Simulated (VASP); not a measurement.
## Mo: electric field gradients with PBE

Crystal: Mo.

```
CELL_PARAMETERS angstrom
0.00000 2.82019 2.82019
2.82019 0.00000 2.82019
2.82019 2.82019 0.00000
ATOMIC_POSITIONS crystal
Mo 0.00000 0.00000 0.00000
Mo 0.25000 0.25000 0.25000
```

This isn't the form of Mo at room conditions, which is bcc.

```
Program                : VASP 6.6.1
Task                   : electric field gradients
Functional             : PBE
Potentials or basis    : VASP PAW PBE potentials, release 64 (Mo_sv)
Cutoff                 : 400 eV
k mesh                 : 11 × 11 × 11
Occupations            : fermi-dirac, width 0.05 eV
Spin                   : no spin polarisation
Dipole correction      : no
Further INCAR settings : ALGO = Normal; EDIFF = 1e-08; NBANDS = 21
```

```yaml
Pressure: 2.6 GPa
Band_gap_on_the_k_mesh: zero (bands 14 and 15 overlap by 0.45 eV)
Largest_electric_field_gradient_by_atom: under 0.05 V/Å² on every atom
```

Levels at points of the mesh, in eV from the Fermi level:
| k point | band 12 | band 13 | band 14 | band 15 | band 16 | band 17 |
| --- | --- | --- | --- | --- | --- | --- |
| (0.00, 0.00, 0.00) | -1.38 | -1.38 | -1.38 | 1.33 | 1.33 | 1.33 |

Wall time 39 s on 1 thread of Intel Xeon 8481C, on a shared host, peak memory 0.17 GiB.
